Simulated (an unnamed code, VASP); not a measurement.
## Co in VASP and in the unnamed code

The input POSCAR:

```
Co
1.0
    2.7631482383      0.0000000000      0.0000000000
    0.0000000000      2.7631482383      0.0000000000
    0.0000000000      0.0000000000      2.7631482383
Co
2
Direct
    0.0000000000      0.0000000000      0.0000000000
    0.5000000000      0.5000000000      0.5000000000
```

The input INCAR.step1:

```
SYSTEM = Co
PREC = Accurate ; ENCUT = 520
ISMEAR = -1 ; SIGMA = 0.05
LREAL = .FALSE. ; LASPH = .TRUE.
NELM = 150 ; ISPIN = 2
MAGMOM = 1.194 -1.194 ; LMAXMIX = 4
NBANDS = 20 ; GGA = PE
ALGO = Normal ; EDIFF = 1E-4
LWAVE = .TRUE. ; LCHARG = .FALSE.
```

Contents of INCAR.step2:

```
SYSTEM = Co
PREC = Accurate ; ENCUT = 520
EDIFF = 1E-7 ; ISMEAR = -1
SIGMA = 0.05 ; LREAL = .FALSE.
LASPH = .TRUE. ; NELM = 150
ALGO = Normal ; ISIF = 2
LWAVE = .FALSE. ; LCHARG = .FALSE.
ISPIN = 2 ; MAGMOM = 1.194 -1.194
LORBIT = 11 ; LMAXMIX = 4
METAGGA = R2SCAN ; LMIXTAU = .TRUE.
NBANDS = 20 ; ISTART = 1
```

KPOINTS

```
regular mesh
0
G
  19 19 19
  0 0 0
```

Input for the unnamed code:

```yaml
crystal:
  lattice:
    - [2.7631482383, 0.0, 0.0]
    - [0.0, 2.7631482383, 0.0]
    - [0.0, 0.0, 2.7631482383]
  atoms:
    - { symbol: Co, position: [0.0, 0.0, 0.0], spin: 1.194 }
    - { symbol: Co, position: [0.5, 0.5, 0.5], spin: -1.194 }
hamiltonian:
  xc: r2scan
  pseudopotentials:
    kind: paw
    paw:
      Co: "pseudopotentials/Co.paw"
basis:
  ecutwfc: 500
  fft_grid_basis: typed
kpoints:
  mp_grid: { grid: [19, 19, 19], shift: [0, 0, 0] }
magnetization:
  spin_polarized: true
scf:
  occupations: { method: fermi_dirac, width: 0.05 }
```

Alike in both runs: task single point; functional r2SCAN; k mesh 19 × 19 × 19; occupations fermi-dirac, width 0.05 eV; collinear spin.

|  | VASP | unnamed code |
| --- | --- | --- |
| version | VASP 6.6.1 | unnamed code |
| potentials or method | VASP PAW PBE potentials, release 64 (Co) | plane waves (500 eV) with PAW, scalar-relativistic |
| plane-wave cutoff (eV) | 520 | 500 |
| valence electrons in the cell | 18 | 34 |

The unnamed code gave:

```
net moment per atom (μB)                                      : 1.90
size of the moment on the site where the two differ most (μB) : 2.01
```

Question: What did VASP give for the same quantities?

Answer: net moment per atom (μB): 0.00; size of the moment on the site where the two differ most (μB): 1.19.

The net moments are unlike, so the other rows may belong to different states. VASP's potentials were made for PBE, not for r2SCAN. Site moments also hang on the region over which each program counts them. VASP's potentials hold 18 valence electrons a cell and the unnamed code's 34, so a difference there can come from the potentials and not from the codes. The unnamed code's warnings: look outside group, magnetic order left open by machine, minimisation memory short, seeded moment not kept, stability check not made.

Time and hardware:

|  | VASP | unnamed code |
| --- | --- | --- |
| wall time | not given | 10 min |
| run on | 1 core | 1 thread |
| processor | AMD EPYC 7R43 (Zen 3) | Intel Xeon Platinum 8259CL (Skylake/Cascade Lake) |
| launch command | `mpirun -np 1 vasp_std > vasp.out` | `dft run input.yaml --threads 1 --pin off --max-ram 3584MiB --backend cpu --events-out ev --progress --plain --runs-dir out` |

Each run was timed once on a host shared with other jobs, which can slow it. A time includes anything else that the run computed. The unnamed code was a development build. These times show the scale of the cost.
